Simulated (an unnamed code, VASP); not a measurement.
Two plane-wave programs on TiGe4Mo

```
CELL_PARAMETERS angstrom
0.00000 4.35025 4.40545
2.47410 0.00000 4.40545
2.47410 4.35025 0.00000
ATOMIC_POSITIONS crystal
Ti 0.50000 0.50000 0.50000
Ge 0.08585 0.41415 0.08585
Ge 0.15901 0.84099 0.15901
Ge 0.84099 0.15901 0.84099
Ge 0.41415 0.08585 0.41415
Mo 0.75000 0.75000 0.75000
```

Alike in both runs: functional PBE; k mesh 10 × 10 × 10; occupations gaussian, width 0.1 eV; no spin polarisation.

The unnamed code relaxed the structure, and its values are those at the end. VASP's run is a single point on that final structure, the one shown.

```csv
,VASP,unnamed code
version,VASP 6.6.1,unnamed code
potentials or method,"VASP PAW PBE potentials, release 64 (Ti_sv, Ge_d, Mo_sv)","scalar-relativistic, plane waves, PAW"
plane-wave cutoff (eV),520,420
valence electrons in the cell,82,82
```

```csv
,VASP,unnamed code,unnamed code less VASP
gap on the k mesh at the Fermi level (eV),none,none,-
pressure (GPa),0.1,0.0,-0.14
```

A gap of «none» marks a metal or a gap that the smearing closes.

Cost of the runs:

|  | unnamed code | VASP |
| --- | --- | --- |
| wall time | 56 s | not given |
| run on | 4 threads | 1 core |
| processor | Intel Xeon Platinum 8259CL (Skylake/Cascade Lake) | Intel Xeon 8259CL |
| launch command | `dft run input.yaml --threads 4 --pin off --max-ram 8192MiB --backend cpu --events-out ev --progress --plain --runs-dir out` | `mpirun -np 1 vasp_std > vasp.out` |

Each run was timed once on a shared host, so it is rough. The unnamed code's time covers its whole relaxation, of 2 steps. The unnamed code was a development build.
